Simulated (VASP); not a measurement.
A run of VASP 6.6.1:

The input INCAR:

```
PREC = Accurate ; ENCUT = 1330
EDIFF = 1E-6 ; ISMEAR = 0
SIGMA = 0.15 ; LREAL = False
LASPH = True ; NELM = 120
ALGO = Normal ; ISIF = 2
LWAVE = False ; LCHARG = True
LELF = True ; LVHAR = True
NBANDS = 16 ; GGA_COMPAT = False
```

Contents of KPOINTS:

```
regular mesh
0
Gamma
  18 18 18
```

File POSCAR:

```
TaN
1.0
    0.0000000000      2.1738356505      2.1738356505
    2.1738356505      0.0000000000      2.1738356505
    2.1738356505      2.1738356505      0.0000000000
Ta N
1 1
Direct
    0.5000000000      0.5043443495      0.5000000000
    0.0000000000     -0.0561219980      0.0000000000
```

Potentials or basis: VASP PAW LDA potentials, release 64 (Ta_sv_GW, N_h).

Launch:

```sh
$ cat potpaw_LDA.64/Ta_sv_GW/POTCAR potpaw_LDA.64/N_h/POTCAR > POTCAR
$ mpirun -np 1 vasp_std > vasp.out
```

Hardware: 1 thread of Intel(R) Xeon(R) 6975P-C (Granite Rapids), on a shared host.

Q: How long does it take, and how much memory?

A: Wall time 9.4 min on 1 thread of Intel(R) Xeon(R) 6975P-C (Granite Rapids) (shared host), peak memory 1.3 GiB. Counts: scf iterations 13, k points 865.
